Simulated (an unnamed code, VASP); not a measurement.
**One calculation of GaN, two programs**

The input INCAR:

```
PREC = Accurate
ENCUT = 520
EDIFF = 1E-6
ISMEAR = 0
SIGMA = 0.04
LREAL = F
LASPH = T
NELM = 120
ALGO = Normal
ISIF = 2
LWAVE = F
LCHARG = F
LDIPOL = T
IDIPOL = 3
DIPOL = 0.5 0.5 0.644
GGA = PS
NBANDS = 16
GGA_COMPAT = F
NELMDL = -8
```

Contents of KPOINTS:

```
regular mesh
0
Gamma
  12 12 1
```

The input POSCAR:

```
GaN
1.0
    3.1640983653      0.0000000000      0.0000000000
   -1.5820491827      2.7401895645      0.0000000000
    0.0000000000      0.0000000000     21.7400000000
Ga N
1 1
Direct
    0.3333333333      0.6666666667      0.6440425042
    0.0000000000      0.0000000000      0.6449090844
```

Input for the unnamed code:

```yaml
crystal:
  lattice:
    - [3.1640983653, 0.0, 0.0]
    - [-1.5820491827, 2.7401895645, 0.0]
    - [0.0, 0.0, 21.74]
  atoms:
    - { symbol: Ga, position: [0.3333333333, 0.6666666667, 0.6440425042] }
    - { symbol: "N", position: [0.0, 0.0, 0.6449090844] }
basis:
  ecutwfc: 420
kpoints:
  mp_grid: { grid: [12, 12, 1] }
hamiltonian:
  xc: pbesol
  pseudopotentials: { kind: paw, paw: { folder: soft_1 } }
scf:
  occupations: { method: gaussian, width: 0.04 }
  n_extra_bands: 6
  max_iter: 160
output:
  forces: true
  eigenvalues: true
  write_density: true
  write_potential: true
  elf: true
  volumetric_format: npy
efield:
  axis: 3
  dipole_correction: true
```

Alike in both runs: task single point; functional PBEsol; k mesh 12 × 12 × 1; occupations gaussian, width 0.04 eV; no spin polarisation.

```csv
,VASP,unnamed code
version,VASP 6.6.1,unnamed code
potentials or method,"VASP PAW PBE potentials, release 64 (Ga_d, N), cutoff 520 eV","scalar-relativistic, plane waves, PAW"
valence electrons in the cell,18,18
```

|  | VASP | unnamed code | unnamed code less VASP |
| --- | --- | --- | --- |
| gap on the k mesh at the Fermi level (eV) | 2.44 | 2.43 | -0.006 |
| least direct gap on the mesh (eV) | 2.64 | 2.63 | -0.013 |
| rms of the force components (eV/Å) | 0.040 | 0.039 | -0.0015 |

VASP's potentials were made for PBE, not for PBEsol, and the unnamed code warns of the same on its side. Atom by atom the forces differ by 0.002 eV/Å (rms over components). With one functional, cell and mesh, what is left measures potentials, basis and numerics.

How long it took:

- unnamed code: 2.7 s of wall time on 2 threads of an Intel Xeon Platinum 8559C (Emerald Rapids), started by `dft run input.yaml --threads 2 --pin off --max-ram 5120MiB --backend cpu --events-out ev --progress --plain --runs-dir out`.

Each time is that of a single run on a shared host, so it is rough. A time includes anything else that the run computed. The unnamed code was a development build.
